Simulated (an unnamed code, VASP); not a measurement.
Two plane-wave programs on Si5C

File INCAR:

```
PREC     = Accurate       # precision mode
ENCUT    = 520            # plane-wave cutoff, eV
EDIFF    = 1E-6           # SCF threshold, eV
ISMEAR   = 0              # smearing method
SIGMA    = 0.1            # smearing width, eV
LREAL    = F              # projectors in reciprocal space
LASPH    = T              # aspherical terms in the spheres
NELM     = 150            # most SCF steps
ALGO     = Normal         # electronic algorithm
ISIF     = 2              # what is computed and relaxed
LWAVE    = F              # write WAVECAR
LCHARG   = F              # write CHGCAR
ISPIN    = 2              # spin polarisation
MAGMOM   = 0 0 0 0 0 1    # initial moments
LORBIT   = 11             # projections on sites
GGA      = PE             # functional
NBANDS   = 25             # bands
```

File KPOINTS:

```
Automatic mesh
0
Gamma
  6 6 2
```

File POSCAR:

```
Si5C
1.0
    2.7558119000      0.0000000000      0.0000000000
    0.0000000000      2.7558119000      0.0000000000
    0.0000000000      0.0000000000     11.6919196900
Si C
5 1
Direct
    0.5000000000      0.5000000000      0.1666666700
    0.0000000000      0.0000000000      0.3333333300
    0.5000000000      0.5000000000      0.5000000000
    0.0000000000      0.0000000000      0.6666666700
    0.5000000000      0.5000000000      0.8333333300
    0.0000000000      0.0000000000      0.0000000000
```

Input for the unnamed code:

```yaml
crystal:
  lattice:
    - [2.7558119, 0.0, 0.0]
    - [0.0, 2.7558119, 0.0]
    - [0.0, 0.0, 11.69191969]
  atoms:
    - { symbol: Si, position: [0.5, 0.5, 0.16666667] }
    - { symbol: Si, position: [0.0, 0.0, 0.33333333] }
    - { symbol: Si, position: [0.5, 0.5, 0.5] }
    - { symbol: Si, position: [0.0, 0.0, 0.66666667] }
    - { symbol: Si, position: [0.5, 0.5, 0.83333333] }
    - { symbol: C, position: [0.0, 0.0, 0.0], spin: 1.0 }
basis:
  ecutwfc: 420
kpoints:
  mp_grid: { grid: [6, 6, 2] }
hamiltonian:
  xc: pbe
scf:
  occupations: { method: gaussian, width: 0.1 }
  lower_state_search: "off"
output:
  forces: true
  stress: true
  eigenvalues: true
  populations: true
magnetization:
  spin_polarized: true
```

Alike in both runs: task single point; functional PBE; k mesh 6 × 6 × 2; occupations gaussian, width 0.1 eV; collinear spin.

|  | VASP | unnamed code |
| --- | --- | --- |
| version | VASP 6.6.1 | unnamed code |
| potentials or method | VASP PAW PBE potentials, release 64 (Si, C) | scalar-relativistic, plane waves, PAW |
| plane-wave cutoff (eV) | 520 | 420 |
| valence electrons in the cell | 24 | 24 |

|  | VASP | unnamed code | unnamed code less VASP |
| --- | --- | --- | --- |
| gap on the k mesh at the Fermi level (eV) | none | none | - |
| pressure (GPa) | -8.8 | -8.8 | +0.01 |
| traceless stress, the component that is largest in VASP (GPa) | -4.74 | -4.76 | -0.011 |
| rms of the force components (eV/Å) | 0.413 | 0.414 | +0.0010 |
| net moment per atom (μB) | 0.00 | 0.00 | 0.000 |

Atom by atom the forces differ by 0.001 eV/Å (rms over components). A gap of «none» marks a metal or a gap that the smearing closes. With one functional, cell and mesh, what is left measures potentials, basis and numerics. The unnamed code's warnings: seeded moment not kept.

The k mesh is coarse, so the values compare programs but aren't converged.

Cost of the runs:

|  | unnamed code | VASP |
| --- | --- | --- |
| wall time | 25 s | not given |
| run on | 1 thread | 1 core |
| processor | Intel Xeon at 2.5 GHz (Skylake/Cascade Lake) | Intel Xeon Platinum 8375C (Ice Lake) |
| launch command | `dft run input.yaml --threads 1 --pin off --max-ram 2560MiB --backend cpu --events-out ev --progress --plain --runs-dir out` | `mpirun -np 1 vasp_std > vasp.out` |

Each time is that of a single run on a host shared with other jobs, which can slow it. A time includes anything else that the run computed. The unnamed code was a development build. These times show the scale of the cost.
